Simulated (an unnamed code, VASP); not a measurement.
**Two plane-wave programs on TiTe2**

```
Ti Te
1.0
     3.69725    0.00000    0.00000
    -1.84862    3.20191    0.00000
     0.00000    0.00000    6.38895
Ti Te
1 2
Direct
  0.00000 0.00000 0.00000
  0.66667 0.33333 0.27114
  0.33333 0.66667 0.72886
```

Alike in both runs: functional PBE; dispersion D3(BJ); k mesh 15 × 15 × 8; occupations fermi-dirac, width 0.15 eV; no spin polarisation.

The unnamed code relaxed the structure, and its values are those at the end. VASP's run is a single point on that final structure, the one shown.

|  | VASP | unnamed code |
| --- | --- | --- |
| version | VASP 6.6.1 | unnamed code |
| potentials or method | VASP PAW PBE potentials, release 64 (Ti_sv, Te) | scalar-relativistic, plane waves, PAW |
| plane-wave cutoff (eV) | 520 | 600 |
| valence electrons in the cell | 24 | 44 |

|  | VASP | unnamed code | unnamed code less VASP |
| --- | --- | --- | --- |
| gap on the k mesh at the Fermi level (eV) | none | none | - |
| pressure (GPa) | 0.0 | 0.0 | +0.02 |
| rms of the force components (eV/Å) | 0.006 | 0.000 | -0.0054 |

A gap of «none» marks a metal or a gap that the smearing closes. VASP's potentials hold 24 valence electrons a cell and the unnamed code's 44, so a difference there can come from the potentials and not from the codes.

Neither program's run includes spin-orbit coupling.

Time and hardware:

|  | unnamed code | VASP |
| --- | --- | --- |
| wall time | 55 s | not given |
| run on | 4 threads | 1 core |
| processor | Intel Xeon at 2.7 GHz | AMD EPYC 9R45 (Zen 5) |
| launch command | `dft run input.yaml --threads 4 --pin off --max-ram 10240MiB --backend cpu --events-out ev --progress --plain --runs-dir out` | `mpirun -np 1 vasp_std > vasp.out` |

Each time is that of a single run on a host shared with other jobs, which can slow it. The unnamed code's time covers its whole relaxation, of 5 steps. The unnamed code was a development build. These times show the scale of the cost.
